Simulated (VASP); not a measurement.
## Dy2H: single point with PBE

The system is Dy2H.

```
CELL_PARAMETERS angstrom
3.61681 0.00000 0.00000
-1.80840 3.13225 0.00000
0.00000 0.00000 11.12264
ATOMIC_POSITIONS crystal
Dy 0.33333 0.66667 0.12216
Dy 0.33333 0.66667 0.62216
Dy 0.66667 0.33333 0.37784
Dy 0.66667 0.33333 0.87784
H 0.00000 0.00000 0.50000
H 0.00000 0.00000 0.00000
```

```
Program             : VASP 6.6.1
Task                : single point
Functional          : PBE
Potentials or basis : VASP PAW PBE potentials, release 64 (Dy_3, H), 4f in core
Cutoff              : 500 eV
k mesh              : 6 × 6 × 2
Occupations         : gaussian, width 0.2 eV
Spin                : no spin polarisation
```

```
Pressure               : 0.3 GPa
Largest force          : 0.007 eV/Å
Band gap on the k mesh : zero (bands 19 and 20 overlap by 1.89 eV)
```

Forces in eV/Å, atoms in the order of the input:
```
Dy   0.000  0.000 -0.007
Dy   0.000  0.000 -0.007
Dy   0.000  0.000  0.007
Dy   0.000  0.000  0.007
H    0.000  0.000  0.000
H    0.000  0.000  0.000
```

Stress tensor (GPa, compression positive):
```
0.29 0.00 0.00
0.00 0.29 0.00
0.00 0.00 0.37
```

Levels at points of the mesh, in eV from the Fermi level:
```csv
k point,band 17,band 18,band 19,band 20,band 21,band 22
"(0.00, 0.00, 0.00)",-1.05,0.65,0.77,1.36,1.36,1.53
"(0.50, 0.00, 0.00)",-1.21,-0.27,-0.19,0.10,0.41,1.17
"(0.00, 0.00, 0.50)",-0.44,-0.44,1.36,1.36,1.36,1.36
"(0.50, 0.00, 0.50)",-0.73,-0.73,-0.25,-0.25,1.23,1.23
```

Wall time 38 s on 1 thread of AMD EPYC 7R13 Processor (Zen 3) (shared host), peak memory 0.22 GiB.

Caveat: spin-orbit coupling is left out, which moves the levels of the heavy elements; the 4f electrons are frozen in the core, so they carry no moment and show no levels. Spin polarisation is off, so any magnetic state and its effect on volume and gap are missing.
